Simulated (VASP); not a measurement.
# Mg2CdO3 (P6/mmm) in VASP: further runs

Runs on Mg2CdO3. Level: PBE. Tasks: relaxation of cell and atoms, single point.

All numbers are computed with VASP 6.6.1; they aren't measurements. Logs are shortened: lines on timing, memory, paths and dates and some standing lists are left out, and cuts for length are marked.

**1. The cell of the first run**

It takes space group P6/mmm (No. 191, hexagonal). Conventional cell: a = 4.558 Å, b = 4.558 Å, c = 4.862 Å, α = 90.00°, β = 90.00°, γ = 120.00°. Mg (site symmetry -6m2) has 3 Mg at 2.63 Å and 6 O at 2.76 Å and 6 Cd at 3.58 Å within 3.6 Å. Cd (site symmetry 6/mmm) has 6 O at 2.28 Å within 3.0 Å. O (site symmetry mmm) has 4 O at 2.28 Å and 2 Cd at 2.28 Å and 4 Mg at 2.76 Å within 3.0 Å.

The cell was generated, and may not be a known phase.

**2. Relaxation of cell and atoms, PBE**

INCAR reads:

```
SYSTEM = Mg2CdO3
PREC     = Accurate       ! precision mode
ENCUT    = 600            ! plane-wave cutoff, eV
EDIFF    = 1E-7           ! SCF threshold, eV
ISMEAR   = 0              ! smearing method
SIGMA    = 0.15           ! smearing width, eV
LREAL    = .FALSE.        ! projectors in reciprocal space
LASPH    = .TRUE.         ! aspherical terms in the spheres
NELM     = 120            ! most SCF steps
ALGO     = Normal         ! electronic algorithm
ISIF     = 3              ! what is computed and relaxed
LWAVE    = .FALSE.        ! write WAVECAR
LCHARG   = .FALSE.        ! write CHGCAR
GGA      = PE             ! functional
IBRION   = 2              ! ionic algorithm
NSW      = 36             ! ionic steps
EDIFFG   = -0.08          ! ionic threshold
GGA_COMPAT= .FALSE.      
NELMIN   = 4
```

KPOINTS reads:

```
regular mesh
0
G
  3 3 3
  0 0 0
```

POSCAR reads:

```
Mg2CdO3
1.0
    4.5578339800      0.0000000000      0.0000000000
   -2.2789169900      3.9472000100      0.0000000000
    0.0000000000      0.0000000000      4.8624358700
Mg Cd O
2 1 3
Direct
    0.3333333300      0.6666666700      0.0000000000
    0.6666666700      0.3333333300      0.0000000000
    0.0000000000      0.0000000000      0.5000000000
    0.5000000000      0.0000000000      0.5000000000
    0.0000000000      0.5000000000      0.5000000000
    0.5000000000      0.5000000000      0.5000000000
```

Potentials or basis: VASP PAW PBE potentials, release 64 (Mg, Cd, O).

Started as:

```
cat potpaw_PBE.64/Mg/POTCAR potpaw_PBE.64/Cd/POTCAR potpaw_PBE.64/O/POTCAR > POTCAR
mpirun -np 1 vasp_std > vasp.out
```

OUTCAR:

```text
SYSTEM = Mg2CdO3
   PREC = Accurate
   ENCUT = 600
   EDIFF = 1E-7
   ISMEAR = 0
   LREAL = .FALSE.
   LASPH = .TRUE.
   NELM = 120
   ISIF = 3
   GGA = PE
   IBRION = 2
   NSW = 36
   EDIFFG = -0.08
   NELMIN = 4

 ion  position               nearest neighbor table
   1  0.333  0.667  0.000-   2 2.63   2 2.63   2 2.63   4 2.76   4 2.76   5 2.76   5 2.76   6 2.76
                             6 2.76   3 3.58   3 3.58   3 3.58   3 3.58   3 3.58   3 3.58
   2  0.667  0.333  0.000-   1 2.63   1 2.63   1 2.63   4 2.76   4 2.76   5 2.76   5 2.76   6 2.76
                             6 2.76   3 3.58   3 3.58   3 3.58   3 3.58   3 3.58   3 3.58
   3  0.000  0.000  0.500-   5 2.28   6 2.28   5 2.28   6 2.28   4 2.28   4 2.28   2 3.58   2 3.58
                             1 3.58   1 3.58   1 3.58   2 3.58   1 3.58   2 3.58   1 3.58   2 3.58
   4  0.500  0.000  0.500-   3 2.28   3 2.28   1 2.76   1 2.76   2 2.76   2 2.76
   5  0.000  0.500  0.500-   3 2.28   3 2.28   1 2.76   1 2.76   2 2.76   2 2.76
   6  0.500  0.500  0.500-   3 2.28   3 2.28   1 2.76   1 2.76   2 2.76   2 2.76

  LATTYP: Found a hexagonal cell.
 ALAT       =     4.5578339800
 C/A-ratio  =     1.0668304048

  Lattice vectors:

 A1 = (   4.5578339800,   0.0000000000,   0.0000000000)
 A2 = (  -2.2789169900,   3.9472000100,   0.0000000000)
 A3 = (   0.0000000000,   0.0000000000,   4.8624358700)

Analysis of symmetry for initial positions (statically):
=====================================================================
 Subroutine PRICEL returns:
 Original cell was already a primitive cell.

 Routine SETGRP: Setting up the symmetry group for a
 hexagonal supercell.

 Subroutine GETGRP returns: Found 24 space group operations
 (whereof 24 operations were pure point group operations)
 out of a pool of 24 trial point group operations.

The static configuration has the point symmetry D_6h.

Analysis of symmetry for dynamics (positions and initial velocities):
=====================================================================
 Subroutine PRICEL returns:
 Original cell was already a primitive cell.

 Routine SETGRP: Setting up the symmetry group for a
 hexagonal supercell.

 Subroutine GETGRP returns: Found 24 space group operations
 (whereof 24 operations were pure point group operations)
 out of a pool of 24 trial point group operations.

The dynamic configuration has the point symmetry D_6h.

 Subroutine INISYM returns: Found 24 space group operations
 (whereof 24 operations are pure point group operations),
 and found     1 'primitive' translations

----------------------------------------------------------------------------------------

                                     Primitive cell

  volume of cell :      87.4785

  direct lattice vectors                    reciprocal lattice vectors
     4.557833980  0.000000000  0.000000000     0.219402463  0.126672071  0.000000000
    -2.278916990  3.947200010  0.000000000     0.000000000  0.253344142  0.000000000
     0.000000000  0.000000000  4.862435870     0.000000000  0.000000000  0.205658239

  length of vectors
     4.557833980  4.557833977  4.862435870     0.253344142  0.253344142  0.205658239

  position of ions in fractional coordinates (direct lattice)
     0.333333330  0.666666670  0.000000000
     0.666666670  0.333333330  0.000000000
     0.000000000  0.000000000  0.500000000
     0.500000000  0.000000000  0.500000000
     0.000000000  0.500000000  0.500000000
     0.500000000  0.500000000  0.500000000

  ion indices of the primitive-cell ions
   primitive index   ion index
                 1           1
                 2           2
                 3           3
                 4           4
                 5           5
                 6           6

----------------------------------------------------------------------------------------

 KPOINTS: regular mesh

Automatic generation of k-mesh.
 Grid dimensions read from file:
 generate k-points for:    3    3    3

 Generating k-lattice:

  Cartesian coordinates                     Fractional coordinates (reciprocal lattice)
     0.073134154  0.042224024  0.000000000     0.333333333  0.000000000  0.000000000
     0.000000000  0.084448047  0.000000000     0.000000000  0.333333333  0.000000000
     0.000000000  0.000000000  0.068552746     0.000000000  0.000000000  0.333333333

  Length of vectors
     0.084448047  0.084448047  0.068552746

  Shift w.r.t. Gamma in fractional coordinates (k-lattice)
     0.000000000  0.000000000  0.000000000

 Subroutine IBZKPT returns following result:
 ===========================================

 Found      6 irreducible k-points:

 Following reciprocal coordinates:
            Coordinates               Weight
  0.000000  0.000000  0.000000      1.000000
  0.333333  0.000000  0.000000      6.000000
  0.333333  0.333333  0.000000      2.000000
  0.000000  0.000000  0.333333      2.000000
  0.333333  0.000000  0.333333     12.000000
  0.333333  0.333333  0.333333      4.000000
   k-points           NKPTS =      6   k-points in BZ     NKDIM =      6   number of bands    NBANDS=     21
   number of dos      NEDOS =    301   number of ions     NIONS =      6
   total plane-waves  NPLWV =  51840
   dimension x,y,z NGX =    36 NGY =   36 NGZ =   40
   dimension x,y,z NGXF=    72 NGYF=   72 NGZF=   80
   ions per type =               2   1   3
   NGX,Y,Z   is equivalent  to a cutoff of  13.13, 13.13, 13.68 a.u.
   NGXF,Y,Z  is equivalent  to a cutoff of  26.26, 26.26, 27.35 a.u.
 SYSTEM =  Mg2CdO3
   PREC   = accura    normal or accurate (medium, high low for compatibility)
   ISTART =      0    job   : 0-new  1-cont  2-samecut
   ICHARG =      2    charge: 1-file 2-atom 10-const
   ISPIN  =      1    spin polarized calculation?
   LNONCOLLINEAR =      F non collinear calculations
   LSORBIT =      F    spin-orbit coupling
   LASPH  =      T    aspherical Exc in radial PAW
   ENCUT  =  600.0 eV  44.10 Ry    6.64 a.u.   9.10  9.10  9.71*2*pi/ulx,y,z
   NELM   =    120;   NELMIN=  4; NELMDL= -5     # of ELM steps
   EDIFF  = 0.1E-06   stopping-criterion for ELM
   LREAL  =      F    real-space projection
   EDIFFG = -.8E-01   stopping-criterion for IOM
   NSW    =     36    number of steps for IOM
   IBRION =      2    ionic relax: 0-MD 1-quasi-New 2-CG
   NFREE  =      1    steps in history (QN), initial steepest desc. (CG)
   ISIF   =      3    stress and relaxation
   ISYM   =      2    0-nonsym 1-usesym 2-fastsym
   POTIM  = 0.5000    time-step for ionic-motion
   TEBEG  =    0.0;   TEEND  =   0.0 temperature during run
   PSTRESS=    0.0 pullay stress
   NELECT =      34.0000    total number of electrons
   NUPDOWN=      -1.0000    fix difference up-down
   EMIN   =  10.00;   EMAX   =-10.00  energy-range for DOS
   EFERMI =   0.00;   METHOD = LEGACY
   ISMEAR =     0;   SIGMA  =   0.15  broadening in eV -4-tet -1-fermi 0-gaus
   EFERMI_NEDOS =   21; number of points for ismear=-14 and -15
   IALGO  =     38    algorithm
   IMIX   =      4    mixing-type and parameters
     AMIX     =   0.40;   BMIX     =  1.00
     AMIX_MAG =   1.60;   BMIX_MAG =  1.00
  volume/ion in A,a.u.               =      14.58        98.39
  Fermi-wavevector in a.u.,A,eV,Ry     =   1.194723  2.257699 19.420460  1.427364
  Thomas-Fermi vector in A             =   2.330706
   LORBIT       =      0    0 simple, 1 ext, 2 COOP (PROOUT), +10 PAW based schemes
   GGA     = PE    functional components
   LHFCALC =     F    Hartree Fock is set to
   AEXX    =    0.0000 exact exchange contribution
   IVDW    =     0    specifies the selected vdW correction
   LEPSILON=     F    determine dielectric tensor
   LRPA    =     F    only Hartree local field effects (RPA)
 conjugate gradient relaxation of ions
 non-spin polarized calculation
 Gauss-broadening in eV      SIGMA  =   0.15
  energy-cutoff  :      600.00
  volume of cell :       87.48
 maximum number of plane-waves:      2937
   NGX = 19   NGY = 19   NGZ = 19

--------------------------------------- Ionic step        1  -------------------------------------------

 number of electron      33.9999998 magnetization

 Free energy of the ion-electron system (eV)
  ---------------------------------------------------
  ext. energy  EPLUGINS =         0.00000000
  ---------------------------------------------------
  free energy    TOTEN  =       -17.83051342 eV

  energy without entropy =      -17.79014884  energy(sigma->0) =      -17.81033113

------------------------ aborting loop because EDIFF is reached ----------------------------------------

  FORCE on cell =-STRESS in cart. coord.  units (eV):
  Direction    XX          YY          ZZ          XY          YZ          ZX
  --------------------------------------------------------------------------------------
  -------------------------------------------------------------------------------------
  Total       10.6560159     10.6560159    -14.7551535      0.0000000      0.0000000      0.0000000
  in kB      195.1658922    195.1658919   -270.2419663      0.0000000      0.0000000      0.0000000
  external PRESSURE =      40.0299393 kB  Pullay stress =       0.0000000 kB
[... 101 lines left out ...]
  FREE ENERGIE OF THE ION-ELECTRON SYSTEM (eV)
  ---------------------------------------------------
  free  energy   TOTEN  =       -26.5546522767 eV

  energy  without entropy=      -26.4561982298  energy(sigma->0) =      -26.50542525

 E-fermi :   1.0998     XC(G=0):  -9.7105

 val. band max:        1.0480383202   @ k =   0.3333   0.0000   0.3333
 cond. band min:       1.1372300839   @ k =   0.3333   0.0000   0.0000
 fundamental gap:      0.0891917637
 Fermi energy:         1.0997809423

 k-point     1 :       0.0000    0.0000    0.0000
  band No.  band energies     occupation
      1     -15.4623      2.00000
      2     -14.6304      2.00000
      3     -14.6304      2.00000
      4      -7.4757      2.00000
      5      -6.7174      2.00000
      6      -6.7174      2.00000
[... 133 lines left out ...]
     20       6.8304      0.00000
     21       6.8304      0.00000

 E-fermi :   1.6049     XC(G=0): -10.3164

 val. band max:        1.5740590651   @ k =   0.3333   0.0000   0.0000
 cond. band min:       2.3715996632   @ k =   0.3333   0.3333   0.0000
 fundamental gap:      0.7975405981
 Fermi energy:         1.6049002757

 k-point     1 :       0.0000    0.0000    0.0000
  band No.  band energies     occupation
      1     -15.3147      2.00000
      2     -14.3980      2.00000
      3     -14.3980      2.00000
      4      -7.4390      2.00000
      5      -6.0517      2.00000
      6      -6.0517      2.00000
[... 133 lines left out ...]
     20       8.1817      0.00000
     21       8.6924      0.00000

[... ionic steps 4 to 9 ...]

--------------------------------------- Ionic step       10  -------------------------------------------

 number of electron      34.0000018 magnetization

------------------------ aborting loop because EDIFF is reached ----------------------------------------
[... 75 lines left out ...]
--------------------------------------- Ionic step       12  -------------------------------------------

 number of electron      34.0000015 magnetization

 Free energy of the ion-electron system (eV)
  ---------------------------------------------------
  ext. energy  EPLUGINS =         0.00000000
  ---------------------------------------------------
  free energy    TOTEN  =       -28.64698049 eV

  energy without entropy =      -28.59801698  energy(sigma->0) =      -28.62249873

 E-fermi :   2.6524     XC(G=0): -10.7902

 val. band max:        2.5829707104   @ k =   0.3333   0.0000   0.3333
 cond. band min:       2.7766911284   @ k =   0.3333   0.0000   0.0000
 fundamental gap:      0.1937204180
 Fermi energy:         2.6523969730

 k-point     1 :       0.0000    0.0000    0.0000
  band No.  band energies     occupation
      1     -14.9201      2.00000
      2     -13.6044      2.00000
      3     -13.6044      2.00000
      4      -6.6337      2.00000
      5      -5.3098      2.00000
      6      -5.3098      2.00000
[... 166 lines left out ...]
  FREE ENERGIE OF THE ION-ELECTRON SYSTEM (eV)
  ---------------------------------------------------
  free  energy   TOTEN  =       -28.6469804906 eV

  energy  without entropy=      -28.5980169756  energy(sigma->0) =      -28.62249873

 reached required accuracy - stopping structural energy minimisation
```

It took 3.1 min on 1 thread of Intel Xeon 8481C, shared host; peak memory 0.23 GiB.

What came out:

* Free energy: -28.6470 eV
* Relaxed volume: 11.78 Å³/atom
* Relaxed cell: a = 5.330 Å, b = 5.330 Å, c = 2.872 Å, α = 90.00°, β = 90.00°, γ = 120.00°
* Space group after relaxing (to 0.1 Å): P6/mmm (No. 191)
* Energy gained by relaxing: 1802.7 meV/atom
* Ionic steps: 12
* Pressure after relaxing: -0.1 GPa
* Band gap on the k mesh: zero (bands 17 and 18 overlap by 0.19 eV)

The path:
```csv
step,energy change (eV),largest force (eV/Å),pressure (GPa),volume (Å³)
1,0.0000,0.0000,4.00,87.48
2,-3.1760,0.0000,-8.58,90.88
3,-8.7241,0.0000,-11.81,82.87
4,-8.6783,0.0000,-17.28,90.69
5,-9.5797,0.0000,-17.62,89.04
6,-9.1663,0.0000,14.95,66.90
7,-10.3381,0.0000,-8.97,78.39
8,-10.3434,0.0000,-8.21,77.78
9,-10.8089,0.0000,-0.47,71.04
10,-10.8157,0.0000,0.60,70.33
11,-10.8157,0.0000,0.84,70.18
12,-10.8165,0.0000,-0.07,70.66
```

Final structure:
```
Mg Cd O
1.0
     5.33049    0.00000    0.00000
    -2.66525    4.61634    0.00000
     0.00000    0.00000    2.87158
Mg Cd O
2 1 3
Direct
  0.33333 0.66667 0.00000
  0.66667 0.33333 0.00000
  0.00000 0.00000 0.50000
  0.50000 0.00000 0.50000
  0.00000 0.50000 0.50000
  0.50000 0.50000 0.50000
```

Caveat: the k points lie up to 0.73 Å⁻¹ apart in the final cell; the volume moved by over 15 % at a fixed basis, so the end points are rough; semilocal functionals underestimate gaps, and a narrow one can read as zero.

(Continued in part 2 of 2.)

The gap in the log of VASP goes by the Fermi energy; the results here count the filled bands.